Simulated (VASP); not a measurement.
Crystal: Be3Se4.

```xyz
7
Lattice="0.0000 4.3492 4.3492 4.3492 0.0000 4.3492 4.3492 4.3492 0.0000" Properties=species:S:1:pos:R:3 pbc="T T T"
Be    2.1746    2.1746    2.1746
Be    6.5238    6.5238    6.5238
Be    0.0000    0.0000    0.0000
Se    5.4683    5.4683    5.4683
Se    3.2300    3.2300    5.4683
Se    3.2300    5.4683    3.2300
Se    5.4683    3.2300    3.2300
```

The cell was generated, and may not be a known phase.

```yaml
Program: VASP 6.6.1
Task: relaxation of cell and atoms
Functional: PBE
Potentials_or_basis: VASP PAW PBE potentials, release 64 (Be, Se)
Cutoff: 600 eV
k_mesh: 3 × 3 × 3
Occupations: gaussian, width 0.2 eV
Spin: no spin polarisation
```

At the start: pressure 8.8 GPa; volume 23.50 Å³/atom.

Task: Where does the relaxation end?

Result: Over 6 steps the energy falls by 339.5 meV/atom and the volume is 24.95 Å³/atom (+6.2 %); space group F-43m (No. 216, to 0.1 Å) before and after.

The path:
| step | energy change (eV) | largest force (eV/Å) | pressure (GPa) | volume (Å³) |
| --- | --- | --- | --- | --- |
| 1 | 0.0000 | 5.4957 | 8.81 | 164.53 |
| 2 | -2.0768 | 0.4676 | -3.23 | 197.25 |
| 3 | -2.2571 | 0.4096 | -1.84 | 187.28 |
| 4 | -2.2572 | 0.3592 | -1.94 | 187.76 |
| 5 | -2.3510 | 0.1694 | -1.02 | 180.30 |
| 6 | -2.3762 | 0.0393 | -0.10 | 174.66 |

Final structure:
```
Be Se
1.0
     0.00000    4.43661    4.43661
     4.43661    0.00000    4.43661
     4.43661    4.43661    0.00000
Be Se
3 4
Direct
  0.25000 0.25000 0.25000
  0.75000 0.75000 0.75000
  0.00000 0.00000 0.00000
  0.61314 0.61314 0.61314
  0.61314 0.61314 0.16057
  0.61314 0.16057 0.61314
  0.16057 0.61314 0.61314
```

Caveat: the k points lie up to 0.41 Å⁻¹ apart in the final cell, too coarse for converged energies and pressures of a metal; the relaxation stopped at a loose force limit of 0.08 eV/Å, so its end isn't a converged minimum.

Cost: the PBE cell relaxation behind this (7 atoms in its input) took 3.7 min of wall time on one MPI rank of Intel Xeon (Emerald Rapids). The command was `mpirun -np 1 vasp_std > vasp.out`. The host was shared, so the time is rough.
